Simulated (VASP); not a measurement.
Write the native input for VASP 6.6.1 that does the following.

```yaml
Task: single point
Functional: r2SCAN
Potentials_or_basis: VASP PAW PBE potentials, release 64 (Se, I, As)
Cutoff: 520 eV
k_mesh: 3 × 3 × 3, shifted
Occupations: fermi-dirac, width 0.0249 eV
Spin: no spin polarisation
Dipole_correction: no
Further_INCAR_settings: ALGO = Normal; EDIFF = 1e-06; NBANDS = 48
```

The system is AsSeI.

```
CELL_PARAMETERS angstrom
7.42892 0.19281 0.91146
-0.63343 7.30374 0.27393
-0.39501 0.05693 7.53986
ATOMIC_POSITIONS crystal
Se 0.11234 0.55598 0.86931
Se 0.83957 0.32718 0.18062
Se 0.89632 0.30763 0.61428
Se 0.06221 0.92080 0.61077
I 0.25513 0.24051 0.33671
I 0.11071 0.66555 0.28762
I 0.66441 0.89455 0.80732
I 0.24763 0.99656 0.96911
As 0.43785 0.33935 0.70795
As 0.68226 0.62976 0.46174
As 0.50577 0.56174 0.09684
As 0.58209 0.97139 0.23411
```

These files were run (other wordings do the same):

POSCAR

```
AsSeI
1.0
    7.4289210000      0.1928110000      0.9114650000
   -0.6334280000      7.3037360000      0.2739320000
   -0.3950080000      0.0569260000      7.5398590000
Se I As
4 4 4
Direct
    0.1123400000      0.5559800000      0.8693110000
    0.8395750000      0.3271770000      0.1806210000
    0.8963200000      0.3076340000      0.6142770000
    0.0622120000      0.9207960000      0.6107710000
    0.2551280000      0.2405060000      0.3367110000
    0.1107100000      0.6655490000      0.2876180000
    0.6644100000      0.8945460000      0.8073230000
    0.2476340000      0.9965630000      0.9691110000
    0.4378520000      0.3393470000      0.7079530000
    0.6822560000      0.6297580000      0.4617400000
    0.5057740000      0.5617440000      0.0968420000
    0.5820880000      0.9713940000      0.2341050000
```

INCAR.step1

```
  ALGO = Normal
  EDIFF = 1E-4
  ENCUT = 520
  GGA = PE
  ISMEAR = -1
  LASPH = T
  LCHARG = F
  LREAL = F
  LWAVE = T
  NBANDS = 48
  NELM = 100
  PREC = Accurate
  SIGMA = 0.0249
```

INCAR.step2

```
  ALGO = Normal
  EDIFF = 1E-6
  ENCUT = 520
  ISIF = 2
  ISMEAR = -1
  ISTART = 1
  LASPH = T
  LCHARG = T
  LELF = T
  LMIXTAU = T
  LREAL = F
  LVHAR = T
  LWAVE = F
  METAGGA = R2SCAN
  NBANDS = 48
  NELM = 100
  PREC = Accurate
  SIGMA = 0.0249
```

KPOINTS

```
Automatic mesh
0
Gamma
  3 3 3
  0 0.5 0.5
```

Potentials or basis: VASP PAW PBE potentials, release 64 (Se, I, As).

The run is started by

```console
$ cat potpaw_PBE.64/Se/POTCAR potpaw_PBE.64/I/POTCAR potpaw_PBE.64/As/POTCAR > POTCAR
$ cp INCAR.step1 INCAR
$ mpirun -np 1 vasp_std > vasp.out
$ cp INCAR.step2 INCAR
$ mpirun -np 1 vasp_std > vasp.out
```

Results of the run:

```yaml
Pressure: -6.3 GPa
Largest_force: 1.746 eV/Å
Band_gap_on_the_k_mesh: zero (band 36 reaches 2.28 eV, above the bottom of band 37 at 2.13 eV)
```

Caveat: the PAW data sets were made with another functional, which shifts forces and pressure a little; spin-orbit coupling is left out, which moves the levels of the heavy elements.

Wall time 15 min on 1 thread of Intel(R) Xeon(R) Platinum 8259CL CPU @ 2.50GHz (Skylake/Cascade Lake), on a shared host, peak memory 0.6 GiB.
